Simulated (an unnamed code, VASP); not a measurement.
Al3InSb4 in VASP and in the unnamed code

INCAR

```
SYSTEM = Al3InSb4
PREC = Accurate
ENCUT = 500
EDIFF = 1E-7
ISMEAR = 0
SIGMA = 0.02
LREAL = .False.
LASPH = .True.
NELM = 120
ALGO = Normal
ISIF = 3
LWAVE = .False.
LCHARG = .False.
GGA = PE
IBRION = 2
NSW = 100
EDIFFG = -0.01
GGA_COMPAT = .False.
NELMIN = 4
```

The input KPOINTS:

```
regular mesh
0
Gamma
  6 6 4
  0 0 0
```

POSCAR

```
Al3InSb4
1.0
    4.4916246494      0.0000000000      0.0000000000
    0.0000000000      4.4916246494      0.0000000000
    0.0000000000      0.0000000000     12.5203495036
Al In Sb
3 1 4
Direct
    0.0000000000      0.0000000000      0.7575753161
    0.5000000000      0.5000000000      0.0000000000
    0.0000000000      0.0000000000      0.2424246839
    0.5000000000      0.5000000000      0.5000000000
    0.5000000000      0.0000000000      0.1212077392
    0.0000000000      0.5000000000      0.3619590911
    0.5000000000      0.0000000000      0.6380409089
    0.0000000000      0.5000000000      0.8787922608
```

Input for the unnamed code:

```yaml
crystal:
  lattice:
    - [4.4916246494, 0.0, 0.0]
    - [0.0, 4.4916246494, 0.0]
    - [0.0, 0.0, 12.5203495036]
  atoms:
    - { symbol: Al, position: [0.0, 0.0, 0.7575753161] }
    - { symbol: Al, position: [0.5, 0.5, 0.0] }
    - { symbol: Al, position: [0.0, 0.0, 0.2424246839] }
    - { symbol: In, position: [0.5, 0.5, 0.5] }
    - { symbol: Sb, position: [0.5, 0.0, 0.1212077392] }
    - { symbol: Sb, position: [0.0, 0.5, 0.3619590911] }
    - { symbol: Sb, position: [0.5, 0.0, 0.6380409089] }
    - { symbol: Sb, position: [0.0, 0.5, 0.8787922608] }
basis:
  ecutwfc: 420
kpoints:
  mp_grid: { grid: [6, 6, 4] }
hamiltonian:
  xc: pbe
scf:
  occupations: { method: gaussian, width: 0.02 }
output:
  forces: true
  stress: true
  eigenvalues: true
relax:
  adjacent_minimum: "off"
  f_tol: 0.01
  max_steps: 80
  cell: { stress_tol: 0.05 }
```

Alike in both runs: task relaxation of cell and atoms; functional PBE; k mesh 6 × 6 × 4; occupations gaussian, width 0.02 eV; no spin polarisation.

|  | VASP | unnamed code |
| --- | --- | --- |
| version | VASP 6.6.1 | unnamed code |
| potentials or method | VASP PAW PBE potentials, release 64 (Al, In_d, Sb), cutoff 500 eV | scalar-relativistic, plane waves, PAW |
| valence electrons in the cell | 42 | 82 |

|  | VASP | unnamed code | unnamed code less VASP |
| --- | --- | --- | --- |
| gap on the k mesh at the Fermi level, each at its own relaxed structure (eV) | 0.71 | 0.72 | +0.012 |
| relaxed volume (Å³/atom) | 31.68 | 31.61 | -0.075 |
| relaxed length of the cell vector where the two differ most in proportion (Å) | 4.476 | 4.473 | -0.0038 |

VASP's potentials hold 42 valence electrons a cell and the unnamed code's 82, so a difference there can come from the potentials and not from the codes.

Spin-orbit coupling is off throughout.

Time and hardware:

|  | VASP | unnamed code |
| --- | --- | --- |
| wall time | not given | 67 s |
| run on | 1 core | 1 thread |
| processor | Intel Xeon 6975P-C (Granite Rapids) | AMD EPYC 9R45 (Zen 5) |
| launch command | `mpirun -np 1 vasp_std > vasp.out` | `dft run input.yaml --threads 1 --pin off --max-ram 2560MiB --backend cpu --events-out ev --progress --plain --runs-dir out` |

Each run was timed once on a shared host, so it is rough. The unnamed code's time covers its whole relaxation, of 5 steps. The unnamed code was a development build. These times show the scale of the cost.
